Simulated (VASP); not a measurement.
NbP, 22 atoms in the cell. The cell holds a disordered packing, 22 atoms: a = 7.100 Å, b = 7.257 Å, c = 7.114 Å, α = 87.90°, β = 88.43°, γ = 89.87°. 

| Item | Value |
| --- | --- |
| Program | VASP 6.6.1 |
| Task | single point |
| Functional | PBE |
| Potentials or basis | VASP PAW PBE potentials, release 64 (Nb_sv, P) |
| Cutoff | 400 eV |
| k mesh | 1 × 1 × 1, shifted |
| Occupations | fermi-dirac, width 0.1491 eV |
| Spin | no spin polarisation |
| Dipole correction | no |
| Further INCAR settings | ALGO = Normal; EDIFF = 1e-06; NBANDS = 116; ISYM = 0 |

Potentials or basis: VASP PAW PBE potentials, release 64 (Nb_sv, P).

The run is started by

```console
$ cat potpaw_PBE.64/Nb_sv/POTCAR potpaw_PBE.64/P/POTCAR > POTCAR
$ mpirun -np 1 vasp_std > vasp.out
```

Hardware: 1 thread of Intel Xeon 8481C (shared host).

Q: Estimate the wall time of this run.

A: It took 2 min on 1 thread of Intel Xeon 8481C, on a shared host, peak memory 0.31 GiB. Counts: scf iterations 19, k points 1.
